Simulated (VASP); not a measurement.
Set up this calculation in VASP 6.6.1, as the native input.

```yaml
Task: single point
Functional: r2SCAN
Potentials_or_basis: VASP PAW PBE potentials, release 64 (Sc_sv, S, F)
Cutoff: 660 eV
k_mesh: 9 × 9 × 8
Occupations: gaussian, width 0.02 eV
Spin: no spin polarisation
Dipole_correction: no
Further_INCAR_settings: ALGO = Normal; EDIFF = 1e-06; NBANDS = 19
```

Crystal: ScSF.

```
Sc S F
1.0
     3.68585    0.00000    0.00000
    -1.84292    3.19204    0.00000
     0.00000    0.00000    3.61066
Sc S F
1 1 1
Cartesian
  1.8429 1.0640 1.8053
  0.0000 2.1280 0.0000
  0.0000 0.0000 1.8053
```

These files were run (other wordings do the same):

POSCAR

```
ScSF
1.0
    3.6858453884      0.0000000000      0.0000000000
   -1.8429226942      3.1920357407      0.0000000000
    0.0000000000      0.0000000000      3.6106618453
Sc S F
1 1 1
Direct
    0.6666666667      0.3333333333      0.5000000000
    0.3333333333      0.6666666667      0.0000000000
    0.0000000000      0.0000000000      0.5000000000
```

INCAR.step1

```
SYSTEM = ScSF
PREC     = Accurate       ! precision mode
ENCUT    = 660            ! plane-wave cutoff, eV
ISMEAR   = 0              ! smearing method
SIGMA    = 0.02           ! smearing width, eV
LREAL    = .FALSE.        ! projectors in reciprocal space
LASPH    = .TRUE.         ! aspherical terms in the spheres
NELM     = 120            ! most SCF steps
NBANDS   = 19             ! bands
GGA      = PE             ! functional
ALGO     = Normal         ! electronic algorithm
EDIFF    = 1E-5           ! SCF threshold, eV
LWAVE    = .TRUE.         ! write WAVECAR
LCHARG   = .FALSE.        ! write CHGCAR
GGA_COMPAT= .FALSE.
```

INCAR.step2

```
SYSTEM = ScSF
PREC     = Accurate       ! precision mode
ENCUT    = 660            ! plane-wave cutoff, eV
EDIFF    = 1E-6           ! SCF threshold, eV
ISMEAR   = 0              ! smearing method
SIGMA    = 0.02           ! smearing width, eV
LREAL    = .FALSE.        ! projectors in reciprocal space
LASPH    = .TRUE.         ! aspherical terms in the spheres
NELM     = 120            ! most SCF steps
ALGO     = Normal         ! electronic algorithm
ISIF     = 2              ! what is computed and relaxed
LWAVE    = .FALSE.        ! write WAVECAR
LCHARG   = .FALSE.        ! write CHGCAR
METAGGA  = R2SCAN         ! meta-GGA
LMIXTAU  = .TRUE.       
NBANDS   = 19             ! bands
ISTART   = 1            
GGA_COMPAT= .FALSE.
```

KPOINTS

```
regular mesh
0
G
  9 9 8
  0 0 0
```

Potentials or basis: VASP PAW PBE potentials, release 64 (Sc_sv, S, F).

The run is started by

```console
$ cat potpaw_PBE.64/Sc_sv/POTCAR potpaw_PBE.64/S/POTCAR potpaw_PBE.64/F/POTCAR > POTCAR
$ cp INCAR.step1 INCAR
$ mpirun -np 1 vasp_std > vasp.out
$ cp INCAR.step2 INCAR
$ mpirun -np 1 vasp_std > vasp.out
```

Results of the run:

```yaml
Pressure: 2.2 GPa
Band_gap_on_the_k_mesh: 1.48 eV
```

Caveat: the PAW data sets were made with another functional, which shifts forces and pressure a little.

Run time: 3.7 min on 1 thread of Intel(R) Xeon(R) Processor (Emerald Rapids), with other jobs on the host, peak memory 0.23 GiB.
